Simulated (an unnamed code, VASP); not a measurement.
## Two plane-wave programs on C

INCAR

```
SYSTEM = C
ALGO     = Normal         ! electronic algorithm
EDIFF    = 1E-7           ! SCF threshold, eV
ENCUT    = 520            ! plane-wave cutoff, eV
GGA      = PS             ! functional
ISIF     = 2              ! what is computed and relaxed
ISMEAR   = 0              ! smearing method
LASPH    = .True.         ! aspherical terms in the spheres
LCHARG   = .True.         ! write CHGCAR
LELF     = .True.         ! ELF
LREAL    = .False.        ! projectors in reciprocal space
LVHAR    = .True.       
LWAVE    = .False.        ! write WAVECAR
NBANDS   = 16             ! bands
NELM     = 80             ! most SCF steps
PREC     = Accurate       ! precision mode
SIGMA    = 0.15           ! smearing width, eV
```

KPOINTS

```
k-points
0
Gamma
  21 21 6
  0 0 0
```

File POSCAR:

```
C
1.0
    1.3627648966     -2.1780379638      0.0000000000
    1.3627648966      2.1780379638      0.0000000000
    0.0000000000      0.0000000000      7.5474528647
C
4
Direct
    0.0833216498      0.9166783502      0.7498439858
    0.5833216498      0.4166783502      0.2501560142
    0.9166783502      0.0833216498      0.2501560142
    0.4166783502      0.5833216498      0.7498439858
```

Input for the unnamed code:

```yaml
crystal:
  lattice:
    - [1.3627648966, -2.1780379638, 0.0]
    - [1.3627648966, 2.1780379638, 0.0]
    - [0.0, 0.0, 7.5474528647]
  atoms:
    - { symbol: C, position: [0.0833216498, 0.9166783502, 0.7498439858] }
    - { symbol: C, position: [0.5833216498, 0.4166783502, 0.2501560142] }
    - { symbol: C, position: [0.9166783502, 0.0833216498, 0.2501560142] }
    - { symbol: C, position: [0.4166783502, 0.5833216498, 0.7498439858] }
basis:
  ecutwfc: 520.0
kpoints:
  mp_grid: { grid: [21, 21, 6] }
hamiltonian:
  xc: pbesol
  pseudopotentials: { kind: paw, paw: { folder: soft_1 } }
scf:
  occupations: { method: gaussian, width: 0.15 }
output:
  forces: true
  stress: true
  eigenvalues: true
```

Change from the starting cell: volume 11.201 Å^3 an atom, stretch along a over the lengths across it, relative to the relaxed cell 1.0835.

Alike in both runs: task single point; functional PBEsol; k mesh 21 × 21 × 6; occupations gaussian, width 0.15 eV; no spin polarisation.

|  | VASP | unnamed code |
| --- | --- | --- |
| version | VASP 6.6.1 | unnamed code |
| potentials or method | VASP PAW PBE potentials, release 64 (C) | scalar-relativistic, plane waves, PAW |
| plane-wave cutoff (eV) | 520 | 520 |
| valence electrons in the cell | 16 | 16 |

|  | VASP | unnamed code | unnamed code less VASP |
| --- | --- | --- | --- |
| gap on the k mesh at the Fermi level (eV) | 0.17 | 0.17 | +0.001 |
| least direct gap on the mesh (eV) | 0.44 | 0.44 | -0.001 |
| rms of the force components (eV/Å) | 0.023 | 0.007 | -0.0158 |

VASP's potentials were made for PBE, not for PBEsol, and the unnamed code warns of the same on its side. Atom by atom the forces differ by 0.016 eV/Å (rms over components).

How long it took:

- unnamed code: 23 s of wall time on 2 threads of an Arm Neoverse N1, started by `dft run input.yaml --threads 2 --pin off --max-ram 4096MiB --backend cpu --events-out ev --progress --plain --runs-dir out`.

Each time is that of a single run on a shared host, so it is rough. A run may also have computed things that aren't shown. The unnamed code was a development build. These times show the scale of the cost.
